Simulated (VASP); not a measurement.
# BeTe5 (P-3m1) in VASP: further runs

The runs below take BeTe5 through single point, relaxation of cell and atoms, with PBE.

Program: VASP 6.6.1. These are calculated values, not measurements. Logs are shortened: lines on timing, memory, paths and dates and some standing lists are left out, and cuts for length are marked.

## 1. The cell of the first run

The structure is trigonal, space group P-3m1 (No. 164). Conventional cell: a = 6.364 Å, b = 6.364 Å, c = 6.827 Å, α = 90.00°, β = 90.00°, γ = 120.00°. Within 4.2 Å of Be (site symmetry -3m) lie 6 Te at 3.18 Å. Within 4.0 Å of Te (site symmetry 2/m) lie 6 Te at 3.02 to 3.18 Å and 2 Be at 3.18 Å. Te (site symmetry 3m) has 3 Te at 3.02 Å within 4.0 Å.

The cell was generated, and may not be a known phase.

## 2. Single point, PBE

File INCAR:

```
SYSTEM = BeTe5
  PREC = Accurate
  ENCUT = 520
  EDIFF = 1E-7
  ISMEAR = 0
  SIGMA = 0.1
  LREAL = .FALSE.
  LASPH = .TRUE.
  NELM = 80
  ALGO = Normal
  ISIF = 2
  LWAVE = .FALSE.
  LCHARG = .FALSE.
  GGA = PE
  NBANDS = 25
```

File KPOINTS:

```
Automatic mesh
0
G
  6 6 6
  0 0 0
```

File POSCAR:

```
BeTe5
1.0
    6.3642051350      0.0000000000      0.0000000000
   -3.1821025675      5.5115633218      0.0000000000
    0.0000000000      0.0000000000      6.8273670999
Be Te
1 5
Direct
    0.0000000000      0.0000000000      0.5000000000
    0.5000000000      0.0000000000      0.5000000000
    0.0000000000      0.5000000000      0.5000000000
    0.5000000000      0.5000000000      0.5000000000
    0.3333333333      0.6666666667      0.1494441178
    0.6666666667      0.3333333333      0.8505558822
```

Potentials or basis: VASP PAW PBE potentials, release 64 (Be, Te).

The run is started by

```console
cat potpaw_PBE.64/Be/POTCAR potpaw_PBE.64/Te/POTCAR > POTCAR
mpirun -np 1 vasp_std > vasp.out
```

OUTCAR:

```text
SYSTEM = BeTe5
   PREC = Accurate
   ENCUT = 520
   EDIFF = 1E-7
   ISMEAR = 0
   LREAL = .FALSE.
   LASPH = .TRUE.
   NELM = 80
   ISIF = 2
   GGA = PE

 ion  position               nearest neighbor table
   1  0.000  0.000  0.500-
   2  0.500  0.000  0.500-   5 3.02   6 3.02   3 3.18   4 3.18   4 3.18   3 3.18
   3  0.000  0.500  0.500-   5 3.02   6 3.02   2 3.18   2 3.18   4 3.18   4 3.18
   4  0.500  0.500  0.500-   5 3.02   6 3.02   2 3.18   2 3.18   3 3.18   3 3.18
   5  0.333  0.667  0.149-   2 3.02   3 3.02   4 3.02
   6  0.667  0.333  0.851-   2 3.02   3 3.02   4 3.02

  LATTYP: Found a hexagonal cell.
 ALAT       =     6.3642051350
 C/A-ratio  =     1.0727760899

  Lattice vectors:

 A1 = (   6.3642051350,   0.0000000000,   0.0000000000)
 A2 = (  -3.1821025675,   5.5115633218,   0.0000000000)
 A3 = (   0.0000000000,   0.0000000000,   6.8273670999)

Analysis of symmetry for initial positions (statically):
=====================================================================
 Subroutine PRICEL returns:
 Original cell was already a primitive cell.

 Routine SETGRP: Setting up the symmetry group for a
 hexagonal supercell.

 Subroutine GETGRP returns: Found 12 space group operations
 (whereof 12 operations were pure point group operations)
 out of a pool of 24 trial point group operations.

The static configuration has the point symmetry D_3d.

Analysis of symmetry for dynamics (positions and initial velocities):
=====================================================================
 Subroutine PRICEL returns:
 Original cell was already a primitive cell.

 Routine SETGRP: Setting up the symmetry group for a
 hexagonal supercell.

 Subroutine GETGRP returns: Found 12 space group operations
 (whereof 12 operations were pure point group operations)
 out of a pool of 24 trial point group operations.

The dynamic configuration has the point symmetry D_3d.

 Subroutine INISYM returns: Found 12 space group operations
 (whereof 12 operations are pure point group operations),
 and found     1 'primitive' translations

----------------------------------------------------------------------------------------

                                     Primitive cell
[... 92 lines left out ...]
   ICHARG =      2    charge: 1-file 2-atom 10-const
   ISPIN  =      1    spin polarized calculation?
   LNONCOLLINEAR =      F non collinear calculations
   LSORBIT =      F    spin-orbit coupling
   LASPH  =      T    aspherical Exc in radial PAW
   ENCUT  =  520.0 eV  38.22 Ry    6.18 a.u.  11.83 11.83 12.69*2*pi/ulx,y,z
   NELM   =     80;   NELMIN=  2; NELMDL= -5     # of ELM steps
   EDIFF  = 0.1E-06   stopping-criterion for ELM
   LREAL  =      F    real-space projection
   EDIFFG = 0.1E-05   stopping-criterion for IOM
   NSW    =      0    number of steps for IOM
   IBRION =     -1    ionic relax: 0-MD 1-quasi-New 2-CG
   NFREE  =      0    steps in history (QN), initial steepest desc. (CG)
   ISIF   =      2    stress and relaxation
   ISYM   =      2    0-nonsym 1-usesym 2-fastsym
   POTIM  = 0.5000    time-step for ionic-motion
   TEBEG  =    0.0;   TEEND  =   0.0 temperature during run
   PSTRESS=    0.0 pullay stress
   NELECT =      32.0000    total number of electrons
   NUPDOWN=      -1.0000    fix difference up-down
   EMIN   =  10.00;   EMAX   =-10.00  energy-range for DOS
   EFERMI =   0.00;   METHOD = LEGACY
   ISMEAR =     0;   SIGMA  =   0.10  broadening in eV -4-tet -1-fermi 0-gaus
   EFERMI_NEDOS =   21; number of points for ismear=-14 and -15
   IALGO  =     38    algorithm
   IMIX   =      4    mixing-type and parameters
     AMIX     =   0.40;   BMIX     =  1.00
     AMIX_MAG =   1.60;   BMIX_MAG =  1.00
  volume/ion in A,a.u.               =      39.91       269.35
  Fermi-wavevector in a.u.,A,eV,Ry     =   0.836952  1.581611  9.530735  0.700489
  Thomas-Fermi vector in A             =   1.950762
   LORBIT       =      0    0 simple, 1 ext, 2 COOP (PROOUT), +10 PAW based schemes
   GGA     = PE    functional components
   LHFCALC =     F    Hartree Fock is set to
   AEXX    =    0.0000 exact exchange contribution
   IVDW    =     0    specifies the selected vdW correction
   LEPSILON=     F    determine dielectric tensor
   LRPA    =     F    only Hartree local field effects (RPA)
 non-spin polarized calculation
 Gauss-broadening in eV      SIGMA  =   0.10
  energy-cutoff  :      520.00
  volume of cell :      239.48
 maximum number of plane-waves:      6482
 NGX is ok and might be reduce to    48

 number of electron      32.0000005 magnetization

 Free energy of the ion-electron system (eV)
  ---------------------------------------------------
  ext. energy  EPLUGINS =         0.00000000
  ---------------------------------------------------
  free energy    TOTEN  =       -15.86261913 eV

  energy without entropy =      -15.85667477  energy(sigma->0) =      -15.85964695

 E-fermi :   3.4671     XC(G=0):  -7.6435

 val. band max:        3.4191932943   @ k =   0.0000   0.3333   0.1667
 cond. band min:       3.9197832770   @ k =   0.3333   0.1667   0.1667
 fundamental gap:      0.5005899827
 Fermi energy:         3.4671166333

 k-point     1 :       0.0000    0.0000    0.0000
  band No.  band energies     occupation
      1     -10.3544      2.00000
      2      -7.6030      2.00000
      3      -7.1843      2.00000
      4      -7.1843      2.00000
      5      -6.5908      2.00000
      6      -2.6842      2.00000
[... 661 lines left out ...]
     24       7.5871      0.00000
     25       7.9577      0.00000

 [... further k-points ...]
[... 5 lines left out ...]
  --------------------------------------------------------------------------------------
  -------------------------------------------------------------------------------------
  Total       -0.0392680     -0.0392680     -0.0105302      0.0000000      0.0000000      0.0000000
  in kB       -0.2627104     -0.2627104     -0.0704490      0.0000000      0.0000000      0.0000000
  external PRESSURE =      -0.1986232 kB  Pullay stress =       0.0000000 kB

 VOLUME and BASIS-vectors are now :
 -----------------------------------------------------------------------------
  energy-cutoff  :      520.00
  volume of cell :      239.48
      direct lattice vectors                 reciprocal lattice vectors
     6.364205135  0.000000000  0.000000000     0.157128813  0.090718363  0.000000000
    -3.182102567  5.511563322  0.000000000     0.000000000  0.181436725  0.000000000
     0.000000000  0.000000000  6.827367100     0.000000000  0.000000000  0.146469347

 POSITION                                       TOTAL-FORCE (eV/Angst)
 -----------------------------------------------------------------------------------
      0.00000      0.00000      3.41368         0.000000      0.000000      0.000000
      3.18210      0.00000      3.41368         0.000000      0.000000      0.000000
     -1.59105      2.75578      3.41368         0.000000      0.000000      0.000000
      1.59105      2.75578      3.41368         0.000000      0.000000      0.000000
     -0.00000      3.67438      1.02031        -0.000000      0.000000      0.000570
      3.18210      1.83719      5.80706        -0.000000      0.000000     -0.000570
 -----------------------------------------------------------------------------------
    total drift:                               -0.000000      0.000000     -0.000000

  FREE ENERGIE OF THE ION-ELECTRON SYSTEM (eV)
  ---------------------------------------------------
  free  energy   TOTEN  =       -15.8626191278 eV

  energy  without entropy=      -15.8566747660  energy(sigma->0) =      -15.85964695
```

stdout:

```text
POSCAR found type information on POSCAR BeTe
 POSCAR found :  2 types and       6 ions
 scaLAPACK will be used
 LDA part: xc-table for (Slater+PW92), standard interpolation
 POSCAR, INCAR and KPOINTS ok, starting setup
 FFT: planning ... GRIDC
 FFT: planning ... GRID_SOFT
 FFT: planning ... GRID
 WAVECAR not read
 entering main loop
```

Run time: 2.2 min. Hardware: 1 thread of AMD EPYC 9R45 (Zen 5), shared host; peak memory 0.4 GiB.

Results:

```
Free energy            : -15.8626 eV
Pressure               : 0.0 GPa
Band gap on the k mesh : zero (bands 16 and 17 overlap by 1.22 eV)
```

Caveat: spin-orbit coupling is left out, which moves the levels of the heavy elements.

## 3. Relaxation of cell and atoms, PBE

This run uses another cell than the first one, of 39.82 Å³/atom.

File INCAR:

```
PREC = Accurate ; ENCUT = 600
EDIFF = 1E-6 ; ISMEAR = 0
SIGMA = 0.1 ; LREAL = F
LASPH = T ; NELM = 100
ALGO = Normal ; ISIF = 3
LWAVE = F ; LCHARG = F
GGA = PE ; IBRION = 2
NSW = 100 ; EDIFFG = -0.01
```

File KPOINTS:

```
Automatic mesh
0
Gamma
  6 6 6
```

File POSCAR:

```
BeTe5
1.0
    6.5089824960      0.0000000000      0.0000000000
   -3.2544912480      5.6369441943      0.0000000000
    0.0000000000      0.0000000000      6.5111597516
Be Te
1 5
Direct
    0.0000000000      0.0000000000      0.5000000000
    0.5000000000      0.0000000000      0.5000000000
    0.0000000000      0.5000000000      0.5000000000
    0.5000000000      0.5000000000      0.5000000000
    0.3333333333      0.6666666667      0.1417481611
    0.6666666667      0.3333333333      0.8582518389
```

Potentials or basis: VASP PAW PBE potentials, release 64 (Be, Te).

The run is started by

```console
cat potpaw_PBE.64/Be/POTCAR potpaw_PBE.64/Te/POTCAR > POTCAR
mpirun -np 1 vasp_std > vasp.out
```

It took 15 min on 1 thread of AMD EPYC 9R45 (Zen 5), shared host; peak memory 0.51 GiB.

It converged, with:

```
Free energy                           : -15.8626 eV
Relaxed volume                        : 39.95 Å³/atom
Relaxed cell                          : a = 6.363 Å, b = 6.363 Å, c = 6.836 Å, α = 90.00°, β = 90.00°, γ = 120.00°
Space group after relaxing (to 0.1 Å) : P-3m1 (No. 164)
Energy gained by relaxing             : 10.2 meV/atom
Ionic steps                           : 13
Pressure after relaxing               : 0.0 GPa
Band gap on the k mesh                : zero (bands 16 and 17 overlap by 1.22 eV)
```

Forces in eV/Å, atoms in the order of the input:
```
Be   0.000  0.000  0.000
Te   0.000  0.000  0.000
Te   0.000  0.000  0.000
Te   0.000  0.000  0.000
Te   0.000  0.000  0.003
Te   0.000  0.000 -0.003
```

The path:
```
step  energy change (eV)  largest force (eV/Å)  pressure (GPa)  volume (Å³)
   1              0.0000                0.2273           -0.49       238.90
   2             -0.0484                0.0931           -0.14       234.68
   3             -0.0572                0.0101            0.12       232.13
   4             -0.0572                0.0055            0.14       231.99
   5             -0.0576                0.0652           -0.04       233.13
   6             -0.0576                0.0490            0.00       232.87
   7             -0.0579                0.0456            0.01       233.10
   8             -0.0586                0.0343            0.00       233.79
   9             -0.0596                0.0117           -0.02       235.19
  10             -0.0602                0.0353           -0.03       237.99
  11             -0.0604                0.0314           -0.03       238.17
  12             -0.0609                0.0199           -0.03       238.68
  13             -0.0612                0.0026           -0.02       239.71
```

Final structure:
```yaml
crystal:
  lattice:
    - [6.36312, 0.00000, 0.00000]
    - [-3.18156, 5.51062, 0.00000]
    - [0.00000, 0.00000, 6.83629]
  atoms:
    - { symbol: Be, position: [0.00000, 0.00000, 0.50000] }
    - { symbol: Te, position: [0.50000, 0.00000, 0.50000] }
    - { symbol: Te, position: [0.00000, 0.50000, 0.50000] }
    - { symbol: Te, position: [0.50000, 0.50000, 0.50000] }
    - { symbol: Te, position: [0.33333, 0.66667, 0.14983] }
    - { symbol: Te, position: [0.66667, 0.33333, 0.85017] }
```

Levels at points of the mesh, in eV from the Fermi level:
```csv
k point,band 13,band 14,band 15,band 16,band 17,band 18,band 19,band 20
"(0.00, 0.00, 0.00)",-1.61,-1.61,-1.39,1.07,1.07,1.24,1.77,1.90
"(0.50, 0.00, 0.00)",-1.86,-1.67,-1.15,-0.93,0.70,1.28,1.43,1.71
"(0.00, 0.00, 0.50)",-0.95,-0.95,-0.86,0.70,0.93,0.93,1.25,1.79
"(0.50, 0.00, 0.50)",-1.93,-1.60,-1.43,-0.62,0.82,0.85,1.33,1.75
```

Caveat: spin-orbit coupling is left out, which moves the levels of the heavy elements.

The gap in the log of VASP goes by the Fermi energy; the results here count the filled bands.